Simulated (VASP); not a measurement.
Set up this calculation in VASP 6.6.1, as the native input.

```
Task                   : single point
Functional             : PBE
Dispersion             : D3(BJ)
Potentials or basis    : VASP PAW PBE potentials, release 64 (Sn_d, O)
Cutoff                 : 520 eV
k mesh                 : 12 × 12 × 12
Occupations            : gaussian, width 0.05 eV
Spin                   : no spin polarisation
Dipole correction      : no
Further INCAR settings : ALGO = Normal; EDIFF = 1e-06; NBANDS = 20
```

The structure of SnO2 lies in POSCAR:

```
SnO2
1.0
    1.4877256292      0.8589387925      4.6085688806
   -1.4877256292      0.8589387925      4.6085688806
    0.0000000000     -1.7178775850      4.6085688806
Sn O
1 2
Direct
    0.5000000000      0.5000000000      0.5000000000
    0.2371700000      0.2371700000      0.2371700000
    0.7628300000      0.7628300000      0.7628300000
```

This cell differs from its parent crystal: strain -0.080 along x and y, -0.040 along z.

The input as run:

INCAR

```
PREC = Accurate ; ENCUT = 520
EDIFF = 1E-6 ; ISMEAR = 0
SIGMA = 0.05 ; LREAL = F
LASPH = T ; NELM = 100
ALGO = Normal ; ISIF = 2
LWAVE = F ; LCHARG = T
GGA = PE ; IVDW = 12
LELF = T ; LVHAR = T
NBANDS = 20
```

KPOINTS

```
Automatic mesh
0
Gamma
  12 12 12
```

Potentials or basis: VASP PAW PBE potentials, release 64 (Sn_d, O).

Launch:

```console
$ cat potpaw_PBE.64/Sn_d/POTCAR potpaw_PBE.64/O/POTCAR > POTCAR
$ mpirun -np 1 vasp_std > vasp.out
```

It gave:

```json
{
  "Pressure": "49.6 GPa",
  "Largest force": "3.055 eV/Å",
  "Band gap on the k mesh": "3.77 eV (least direct gap 4.24 eV)",
  "Dispersion energy per atom": "-0.220 eV"
}
```

Caveat: the cell differs from its parent crystal (strain -0.080 along x and y, -0.040 along z); the stress differs along the axes, from 26 to 62 GPa; spin-orbit coupling is left out, which moves the levels of the heavy elements; forces of over 1 eV/Å act on the atoms, so gaps and moduli don't describe the material at rest.

Run time: 4.5 min on 1 thread of Intel(R) Xeon(R) Platinum 8259CL CPU @ 2.50GHz (Skylake/Cascade Lake), with other jobs on the host, peak memory 0.33 GiB.
